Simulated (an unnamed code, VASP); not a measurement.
Two plane-wave programs on AlSn

POSCAR

```
AlSn
1.0
    4.1981056157      0.0000000000      0.0000000000
   -2.0990528078      3.6356661109      0.0000000000
    0.0000000000      0.0000000000      3.3068470000
Sn Al
1 1
Direct
    0.3333333333      0.6666666667      0.5000000000
    0.0000000000      0.0000000000      0.0000000000
```

Contents of INCAR.step1:

```
PREC = Accurate ; ENCUT = 520
EDIFF = 1E-5 ; ISMEAR = -1
SIGMA = 0.05 ; LREAL = F
LASPH = T ; NELM = 100
ALGO = Normal ; ISIF = 2
LWAVE = T ; GGA = PE
NBANDS = 16
```

File INCAR.step2:

```
PREC = Accurate ; ENCUT = 520
EDIFF = 1E-6 ; ISMEAR = -1
SIGMA = 0.05 ; LREAL = F
LASPH = T ; NELM = 100
ALGO = Normal ; ISIF = 2
LWAVE = F ; LCHARG = T
GGA = PE ; LHFCALC = T
HFSCREEN = 0.2079 ; PRECFOCK = Normal
LELF = T ; LVHAR = T
ISTART = 1 ; NBANDS = 16
```

KPOINTS

```
regular mesh
0
Gamma
  4 4 6
```

File input:

```
crystal:
  lattice:
    - [4.1981056157, 0.0, 0.0]
    - [-2.0990528078, 3.6356661109, 0.0]
    - [0.0, 0.0, 3.306847]
  atoms:
    - { symbol: Sn, position: [0.3333333333, 0.6666666667, 0.5] }
    - { symbol: Al, position: [0.0, 0.0, 0.0] }
hamiltonian:
  xc: hse06
  pseudopotentials: { kind: paw }
kpoints:
  mp_grid: { grid: [4, 4, 6] }
scf:
  occupations: { method: fermi_dirac, width: 0.05 }
output:
  forces: true
  stress: true
  eigenvalues: true
  write_density: true
  write_potential: true
  elf: true
  volumetric_format: npy
```

Alike in both runs: task single point; functional HSE06; k mesh 4 × 4 × 6; occupations fermi-dirac, width 0.05 eV; no spin polarisation.

|  | VASP | unnamed code |
| --- | --- | --- |
| version | VASP 6.6.1 | unnamed code |
| potentials or method | VASP PAW PBE potentials, release 64 (Sn_d, Al) | unnamed-code PAW |
| plane-wave cutoff (eV) | 520 | 420 |
| valence electrons in the cell | 17 | 17 |

VASP gave:

| Item | Value |
| --- | --- |
| gap on the k mesh at the Fermi level (eV) | none |
| pressure (GPa) | -1.2 |
| traceless stress, the component that is largest in VASP (GPa) | -0.55 |

Q: Estimate the unnamed code's values.

A: gap on the k mesh at the Fermi level (eV): none; pressure (GPa): -1.2; traceless stress, the component that is largest in VASP (GPa): -0.40.

A gap of «none» marks a metal or a gap that the smearing closes.

The k mesh is coarse, so the values compare programs but aren't converged.

How long it took:

|  | VASP | unnamed code |
| --- | --- | --- |
| wall time | not given | 11 s |
| run on | 1 core | 2 threads |
| processor | Intel Xeon Platinum 8259CL (Skylake/Cascade Lake) | AMD EPYC 7R13 (Zen 3) |
| GPUs | none | 1 NVIDIA H100 GPU |
| launch command | `mpirun -np 1 vasp_std > vasp.out` | not recorded |

Each time is that of a single run on a host shared with other jobs, which can slow it. A run may also have computed things that aren't shown. The unnamed code was a development build.
